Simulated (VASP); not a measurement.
# Ga4P4CO in VASP: notebook

Ga4P4CO is run at these levels: PBE+D3(BJ); tasks: single point.

Program: VASP 6.6.1. These are calculated values, not measurements. Logs are shortened: lines on timing, memory, paths and dates and some standing lists are left out, and cuts for length are marked.

### 1 The cell of the first run

The cell holds a slab with vacuum, 10 atoms: a = 7.762 Å, b = 7.762 Å, c = 18.397 Å, α = 90.00°, β = 90.00°, γ = 120.00°.

### 2 Single point, PBE+D3(BJ)

INCAR

```
SYSTEM = Ga4P4CO
PREC = Accurate ; ENCUT = 520
EDIFF = 1E-6 ; ISMEAR = 0
SIGMA = 0.05 ; LREAL = .FALSE.
LASPH = .TRUE. ; NELM = 120
ALGO = Normal ; ISIF = 2
LWAVE = .FALSE. ; LCHARG = .FALSE.
LDIPOL = .TRUE. ; IDIPOL = 3
DIPOL = 0.5 0.5 0.243 ; GGA = PE
IVDW = 12 ; NBANDS = 52
GGA_COMPAT = .FALSE. ; NELMDL = -8
```

KPOINTS

```
Automatic mesh
0
G
  6 6 1
  0 0 0
```

POSCAR

```
Ga4P4CO
1.0
    7.7624158061      0.0000000000      0.0000000000
   -3.8812079030      6.7224492828      0.0000000000
    0.0000000000      0.0000000000     18.3968054281
Ga P C O
4 4 1 1
Direct
    0.1666666667      0.3333333333      0.2389983112
    0.1666666667      0.8333333333      0.2389983112
    0.6666666667      0.3333333333      0.2389983112
    0.6666666667      0.8333333333      0.2389983112
    0.3333333333      0.1666666667      0.2174290540
    0.3333333333      0.6666666667      0.2174290540
    0.8333333333      0.1666666667      0.2174290540
    0.8333333333      0.6666666667      0.2174290540
    0.4167342175      0.5832657825      0.2998784463
    0.5832657825      0.4167342175      0.2998784463
```

Potentials or basis: VASP PAW PBE potentials, release 64 (Ga_d, P, C, O).

Launch:

```console
$ cat potpaw_PBE.64/Ga_d/POTCAR potpaw_PBE.64/P/POTCAR potpaw_PBE.64/C/POTCAR potpaw_PBE.64/O/POTCAR > POTCAR
$ mpirun -np 1 vasp_std > vasp.out
```

OUTCAR:

```text
SYSTEM = Ga4P4CO
   PREC = Accurate
   ENCUT = 520
   EDIFF = 1E-6
   ISMEAR = 0
   LREAL = .FALSE.
   LASPH = .TRUE.
   NELM = 120
   ISIF = 2
   GGA = PE
   IVDW = 12
   NELMDL = -8
 IVDW          = 12

 ion  position               nearest neighbor table
   1  0.167  0.333  0.239-   9 2.24   5 2.28   6 2.28   7 2.28
   2  0.167  0.833  0.239-   6 2.28   5 2.28   8 2.28
   3  0.667  0.333  0.239-  10 1.58   7 2.28   8 2.28   5 2.28
   4  0.667  0.833  0.239-   9 2.24   8 2.28   7 2.28   6 2.28
   5  0.333  0.167  0.217-   1 2.28   2 2.28   3 2.28  10 2.46
   6  0.333  0.667  0.217-   9 1.89   2 2.28   1 2.28   4 2.28
   7  0.833  0.167  0.217-   3 2.28   4 2.28   1 2.28
   8  0.833  0.667  0.217-   4 2.28   3 2.28   2 2.28  10 2.46
   9  0.417  0.583  0.300-   6 1.89   4 2.24   1 2.24
  10  0.583  0.417  0.300-   3 1.58   5 2.46   8 2.46

  LATTYP: Found a hexagonal cell.
 ALAT       =     7.7624158061
 C/A-ratio  =     2.3699845367

  Lattice vectors:

 A1 = (   7.7624158061,   0.0000000000,   0.0000000000)
 A2 = (  -3.8812079030,   6.7224492828,   0.0000000000)
 A3 = (   0.0000000000,   0.0000000000,  18.3968054281)

Analysis of symmetry for initial positions (statically):
=====================================================================
 Subroutine PRICEL returns:
 Original cell was already a primitive cell.

 Routine SETGRP: Setting up the symmetry group for a
 hexagonal supercell.

 Subroutine GETGRP returns: Found  2 space group operations
 (whereof  2 operations were pure point group operations)
 out of a pool of 24 trial point group operations.

The static configuration has the point symmetry C_1h.

Analysis of symmetry for dynamics (positions and initial velocities):
=====================================================================
 Subroutine PRICEL returns:
 Original cell was already a primitive cell.

 Routine SETGRP: Setting up the symmetry group for a
 hexagonal supercell.

 Subroutine GETGRP returns: Found  2 space group operations
 (whereof  2 operations were pure point group operations)
 out of a pool of 24 trial point group operations.

The dynamic configuration has the point symmetry C_1h.

 Subroutine INISYM returns: Found  2 space group operations
 (whereof  2 operations are pure point group operations),
 and found     1 'primitive' translations

----------------------------------------------------------------------------------------

                                     Primitive cell

  volume of cell :     959.9903

  direct lattice vectors                    reciprocal lattice vectors
     7.762415806  0.000000000  0.000000000     0.128825874  0.074377653  0.000000000
    -3.881207903  6.722449283  0.000000000     0.000000000  0.148755306  0.000000000
     0.000000000  0.000000000 18.396805428     0.000000000  0.000000000  0.054357263

  length of vectors
     7.762415806  7.762415806 18.396805428     0.148755306  0.148755306  0.054357263

  position of ions in fractional coordinates (direct lattice)
     0.166666667  0.333333333  0.238998311
     0.166666667  0.833333333  0.238998311
     0.666666667  0.333333333  0.238998311
     0.666666667  0.833333333  0.238998311
     0.333333333  0.166666667  0.217429054
     0.333333333  0.666666667  0.217429054
     0.833333333  0.166666667  0.217429054
     0.833333333  0.666666667  0.217429054
     0.416734218  0.583265782  0.299878446
     0.583265782  0.416734218  0.299878446

  ion indices of the primitive-cell ions
   primitive index   ion index
                 1           1
                 2           2
                 3           3
                 4           4
                 5           5
                 6           6
                 7           7
                 8           8
                 9           9
                10          10

----------------------------------------------------------------------------------------

 KPOINTS: Automatic mesh

Automatic generation of k-mesh.
 Grid dimensions read from file:
 generate k-points for:    6    6    1

 Generating k-lattice:

  Cartesian coordinates                     Fractional coordinates (reciprocal lattice)
     0.021470979  0.012396275  0.000000000     0.166666667  0.000000000  0.000000000
     0.000000000  0.024792551  0.000000000     0.000000000  0.166666667  0.000000000
     0.000000000  0.000000000  0.054357263     0.000000000  0.000000000  1.000000000

  Length of vectors
     0.024792551  0.024792551  0.054357263

  Shift w.r.t. Gamma in fractional coordinates (k-lattice)
     0.000000000  0.000000000  0.000000000

 Subroutine IBZKPT returns following result:
 ===========================================

 Found     13 irreducible k-points:

 Following reciprocal coordinates:
            Coordinates               Weight
  0.000000  0.000000  0.000000      1.000000
  0.166667 -0.000000  0.000000      4.000000
 -0.166667  0.166667  0.000000      2.000000
  0.333333  0.000000  0.000000      4.000000
 -0.333333  0.333333  0.000000      2.000000
  0.500000  0.000000  0.000000      2.000000
  0.500000  0.500000  0.000000      1.000000
  0.166667  0.166667  0.000000      2.000000
 -0.166667  0.333333  0.000000      4.000000
  0.333333  0.166667  0.000000      4.000000
 -0.166667  0.500000  0.000000      4.000000
  0.500000  0.333333  0.000000      4.000000
  0.333333  0.333333  0.000000      2.000000
   k-points           NKPTS =     13   k-points in BZ     NKDIM =     13   number of bands    NBANDS=     52
   number of dos      NEDOS =    301   number of ions     NIONS =     10
   total plane-waves  NPLWV = 504000
   dimension x,y,z NGX =    60 NGY =   60 NGZ =  140
   dimension x,y,z NGXF=   120 NGYF=  120 NGZF=  280
   ions per type =               4   4   1   1
   NGX,Y,Z   is equivalent  to a cutoff of  12.85, 12.85, 12.65 a.u.
   NGXF,Y,Z  is equivalent  to a cutoff of  25.70, 25.70, 25.30 a.u.
 SYSTEM =  Ga4P4CO
   PREC   = accura    normal or accurate (medium, high low for compatibility)
   ISTART =      0    job   : 0-new  1-cont  2-samecut
   ICHARG =      2    charge: 1-file 2-atom 10-const
   ISPIN  =      1    spin polarized calculation?
   LNONCOLLINEAR =      F non collinear calculations
   LSORBIT =      F    spin-orbit coupling
   LASPH  =      T    aspherical Exc in radial PAW
   ENCUT  =  520.0 eV  38.22 Ry    6.18 a.u.  14.43 14.43 34.21*2*pi/ulx,y,z
   NELM   =    120;   NELMIN=  2; NELMDL= -8     # of ELM steps
   EDIFF  = 0.1E-05   stopping-criterion for ELM
   LREAL  =      F    real-space projection
   EDIFFG = 0.1E-04   stopping-criterion for IOM
   NSW    =      0    number of steps for IOM
   IBRION =     -1    ionic relax: 0-MD 1-quasi-New 2-CG
   NFREE  =      0    steps in history (QN), initial steepest desc. (CG)
   ISIF   =      2    stress and relaxation
   ISYM   =      2    0-nonsym 1-usesym 2-fastsym
   POTIM  = 0.5000    time-step for ionic-motion
   TEBEG  =    0.0;   TEEND  =   0.0 temperature during run
   PSTRESS=    0.0 pullay stress
   NELECT =      82.0000    total number of electrons
   NUPDOWN=      -1.0000    fix difference up-down
   EMIN   =  10.00;   EMAX   =-10.00  energy-range for DOS
   EFERMI =   0.00;   METHOD = LEGACY
   ISMEAR =     0;   SIGMA  =   0.05  broadening in eV -4-tet -1-fermi 0-gaus
   EFERMI_NEDOS =   21; number of points for ismear=-14 and -15
   IALGO  =     38    algorithm
   IMIX   =      4    mixing-type and parameters
     AMIX     =   0.40;   BMIX     =  1.00
     AMIX_MAG =   1.60;   BMIX_MAG =  1.00
  volume/ion in A,a.u.               =      96.00       647.83
  Fermi-wavevector in a.u.,A,eV,Ry     =   0.720981  1.362457  7.072494  0.519814
  Thomas-Fermi vector in A             =   1.810572
   LORBIT       =      0    0 simple, 1 ext, 2 COOP (PROOUT), +10 PAW based schemes
   GGA     = PE    functional components
   LHFCALC =     F    Hartree Fock is set to
   AEXX    =    0.0000 exact exchange contribution
   IVDW    =    12    specifies the selected vdW correction
   LEPSILON=     F    determine dielectric tensor
   LRPA    =     F    only Hartree local field effects (RPA)
 non-spin polarized calculation
 Gauss-broadening in eV      SIGMA  =   0.05
  energy-cutoff  :      520.00
  volume of cell :      959.99
 maximum number of plane-waves:     25887
 NGX is ok and might be reduce to    60
   NGX = 29   NGY = 29   NGZ = 69

 number of electron      82.0000007 magnetization

 dipolmoment           0.000000      0.000000      0.143604 electrons x Angstroem

 Free energy of the ion-electron system (eV)
  ---------------------------------------------------
  ext. energy  EPLUGINS =         0.00000000
  ---------------------------------------------------
  free energy    TOTEN  =       -40.01884802 eV

  energy without entropy =      -40.00954368  energy(sigma->0) =      -40.01419585

 E-fermi :  -3.4779     XC(G=0):  -2.5268

 val. band max:       -3.4931053458   @ k =   0.5000   0.0000   0.0000
 cond. band min:      -3.4628552449   @ k =   0.5000   0.0000   0.0000
 fundamental gap:      0.0302501009
 Fermi energy:        -3.4778511323

 k-point     1 :       0.0000    0.0000    0.0000
  band No.  band energies     occupation
      1     -22.7090      2.00000
      2     -18.8006      2.00000
      3     -18.6376      2.00000
      4     -18.6243      2.00000
      5     -18.6073      2.00000
      6     -18.5329      2.00000
[... 44 lines left out ...]
     51       0.7050      0.00000
     52       1.4857      0.00000

 k-point     2 :       0.1667   -0.0000    0.0000
  band No.  band energies     occupation
      1     -22.7088      2.00000
      2     -18.7961      2.00000
      3     -18.6361      2.00000
      4     -18.6236      2.00000
      5     -18.6050      2.00000
      6     -18.5323      2.00000
[... 597 lines left out ...]
 k-point    13 :       0.3333    0.3333    0.0000
  band No.  band energies     occupation
      1     -22.7083      2.00000
      2     -18.7841      2.00000
      3     -18.6304      2.00000
      4     -18.6205      2.00000
      5     -18.6009      2.00000
      6     -18.5335      2.00000
[... 44 lines left out ...]
     51       1.2291      0.00000
     52       1.3433      0.00000

------------------------ aborting loop because EDIFF is reached ----------------------------------------

 vacuum level on the upper side and lower side of the slab       (xc-potential included)         0.155        -0.300

 Edisp (eV)   -1.27337

 E8    (eV) :    -0.5560

  FORCE on cell =-STRESS in cart. coord.  units (eV):
  Direction    XX          YY          ZZ          XY          YZ          ZX
  --------------------------------------------------------------------------------------
  -------------------------------------------------------------------------------------
  Total       9.27471     5.84246     8.81254    -2.97242     3.60256    -6.23984
  in kB      15.47905     9.75078    14.70770    -4.96082     6.01250   -10.41398
  external pressure =       13.31 kB  Pullay stress =        0.00 kB

 VOLUME and BASIS-vectors are now :
 -----------------------------------------------------------------------------
  energy-cutoff  :      520.00
  volume of cell :      959.99
      direct lattice vectors                 reciprocal lattice vectors
     7.762415806  0.000000000  0.000000000     0.128825874  0.074377653  0.000000000
    -3.881207903  6.722449283  0.000000000     0.000000000  0.148755306  0.000000000
     0.000000000  0.000000000 18.396805428     0.000000000  0.000000000  0.054357263

 POSITION                                       TOTAL-FORCE (eV/Angst)
 -----------------------------------------------------------------------------------
      0.00000      2.24082      4.39681        -0.034482     -0.527930      0.803230
     -1.94060      5.60204      4.39681        -0.908761      0.524674     -0.029620
      3.88121      2.24082      4.39681         5.822241     -3.361472     -5.462987
      1.94060      5.60204      4.39681         0.439960      0.293827      0.803230
      1.94060      1.12041      4.00000        -0.395763     -1.103711     -0.565624
     -0.00000      4.48163      4.00000        -0.157295      0.090814     -1.588980
      5.82181      1.12041      4.00000        -0.017965      0.010372     -0.259941
      3.88121      4.48163      4.00000         0.757960      0.894597     -0.565624
      0.97109      3.92097      5.51681        -0.523042      0.301979      0.650518
      2.91012      2.80147      5.51681        -4.982852      2.876851      6.215797
 -----------------------------------------------------------------------------------
    total drift:                               -0.000005      0.000002     -0.000117

  FREE ENERGIE OF THE ION-ELECTRON SYSTEM (eV)
  ---------------------------------------------------
  free  energy   TOTEN  =       -41.2922187318 eV

  energy  without entropy=      -41.2829143939  energy(sigma->0) =      -41.28756656

 vacuum level on the upper side and lower side of the slab         2.062         1.596
```

Run time: 53 min. Hardware: 1 thread of Intel Xeon 8259CL, shared host; peak memory 1.3 GiB.

What came out:

| Property | Result |
| --- | --- |
| Free energy | -41.2922 eV |
| Largest force | 8.663 eV/Å |
| Band gap on the k mesh | 0.03 eV |
| Dispersion energy per atom | -0.127 eV |

Forces in eV/Å, atoms in the order of the input:
```
Ga  -0.034 -0.528  0.803
Ga  -0.909  0.525 -0.030
Ga   5.822 -3.361 -5.463
Ga   0.440  0.294  0.803
P   -0.396 -1.104 -0.566
P   -0.157  0.091 -1.589
P   -0.018  0.010 -0.260
P    0.758  0.895 -0.566
C   -0.523  0.302  0.651
O   -4.983  2.877  6.216
```

### 3 Single point, PBE+D3(BJ)

INCAR

```
SYSTEM = Ga4P4CO
PREC = Accurate
ENCUT = 520
EDIFF = 1E-6
ISMEAR = 0
SIGMA = 0.05
LREAL = .False.
LASPH = .True.
NELM = 120
ALGO = Normal
ISIF = 2
LWAVE = .False.
LCHARG = .False.
LDIPOL = .True.
IDIPOL = 3
DIPOL = 0.5 0.5 0.263
GGA = PE
IVDW = 12
NBANDS = 52
GGA_COMPAT = .False.
NELMDL = -8
```

KPOINTS

```
Automatic mesh
0
Gamma
  6 6 1
  0 0 0
```

Edit POSCAR of step 2 so:

```diff
@@ -16,3 +16,3 @@
     0.8333333333      0.6666666667      0.2174290540
-    0.4167342175      0.5832657825      0.2998784463
-    0.5832657825      0.4167342175      0.2998784463
+    0.4613236204      0.5386763796      0.4020701016
+    0.5386763796      0.4613236204      0.4020701016
```

Potentials or basis: VASP PAW PBE potentials, release 64 (Ga_d, P, C, O).

Launch:

```console
$ cat potpaw_PBE.64/Ga_d/POTCAR potpaw_PBE.64/P/POTCAR potpaw_PBE.64/C/POTCAR potpaw_PBE.64/O/POTCAR > POTCAR
$ mpirun -np 1 vasp_std > vasp.out
```

OUTCAR:

```text
SYSTEM = Ga4P4CO
   PREC = Accurate
   ENCUT = 520
   EDIFF = 1E-6
   ISMEAR = 0
   LREAL = .False.
   LASPH = .True.
   NELM = 120
   ISIF = 2
   GGA = PE
   IVDW = 12
   NELMDL = -8
 IVDW          = 12

 ion  position               nearest neighbor table
   1  0.167  0.333  0.239-   5 2.28   6 2.28   7 2.28
   2  0.167  0.833  0.239-   6 2.28   5 2.28   8 2.28
   3  0.667  0.333  0.239-   7 2.28   8 2.28   5 2.28
   4  0.667  0.833  0.239-   8 2.28   7 2.28   6 2.28
   5  0.333  0.167  0.217-   1 2.28   2 2.28   3 2.28
   6  0.333  0.667  0.217-   2 2.28   1 2.28   4 2.28
[... 934 lines left out ...]
  external pressure =        9.90 kB  Pullay stress =        0.00 kB

 VOLUME and BASIS-vectors are now :
 -----------------------------------------------------------------------------
  energy-cutoff  :      520.00
  volume of cell :      959.99
      direct lattice vectors                 reciprocal lattice vectors
     7.762415806  0.000000000  0.000000000     0.128825874  0.074377653  0.000000000
    -3.881207903  6.722449283  0.000000000     0.000000000  0.148755306  0.000000000
     0.000000000  0.000000000 18.396805428     0.000000000  0.000000000  0.054357263

 POSITION                                       TOTAL-FORCE (eV/Angst)
 -----------------------------------------------------------------------------------
      0.00000      2.24082      4.39681        -0.025160      0.006668     -0.032301
     -1.94060      5.60204      4.39681         0.017307     -0.009992      0.016287
      3.88121      2.24082      4.39681         0.023207     -0.013399     -0.022639
      1.94060      5.60204      4.39681        -0.018354      0.018455     -0.032301
      1.94060      1.12041      4.00000        -0.011108      0.002485     -0.011616
     -0.00000      4.48163      4.00000         0.000196     -0.000113     -0.059155
      5.82181      1.12041      4.00000         0.005025     -0.002901      0.004730
      3.88121      4.48163      4.00000        -0.007706      0.008377     -0.011616
      1.49027      3.62122      7.39681       -14.914606      8.610952      0.093801
      2.39094      3.10122      7.39681        14.931199     -8.620532      0.054809
 -----------------------------------------------------------------------------------
    total drift:                                0.000614     -0.000355     -0.000011

  FREE ENERGIE OF THE ION-ELECTRON SYSTEM (eV)
  ---------------------------------------------------
  free  energy   TOTEN  =       -48.1807804773 eV

  energy  without entropy=      -48.1807804773  energy(sigma->0) =      -48.18078048

 vacuum level on the upper side and lower side of the slab         1.315         2.146
```

stdout:

```text
POSCAR found type information on POSCAR GaP C O
 POSCAR found :  4 types and      10 ions
 scaLAPACK will be used
 LDA part: xc-table for (Slater+PW92), standard interpolation
 POSCAR, INCAR and KPOINTS ok, starting setup
 FFT: planning ... GRIDC
 FFT: planning ... GRID_SOFT
 FFT: planning ... GRID
 WAVECAR not read
 entering main loop
```

Wall time 40 min (1 thread of Intel Xeon 8259CL, shared host); peak memory 1.3 GiB.

Results:

```yaml
Free_energy: -48.1808 eV
Largest_force: 17.241 eV/Å
Band_gap_on_the_k_mesh: 1.78 eV (least direct gap 2.10 eV)
Dispersion_energy_per_atom: -0.119 eV
```

Forces in eV/Å, atoms in the order of the input:
```
Ga   -0.025   0.007  -0.032
Ga    0.017  -0.010   0.016
Ga    0.023  -0.013  -0.023
Ga   -0.018   0.018  -0.032
P    -0.011   0.002  -0.012
P     0.000   0.000  -0.059
P     0.005  -0.003   0.005
P    -0.008   0.008  -0.012
C   -14.915   8.611   0.094
O    14.931  -8.621   0.055
```

(Part 1 of 2 ends here.)
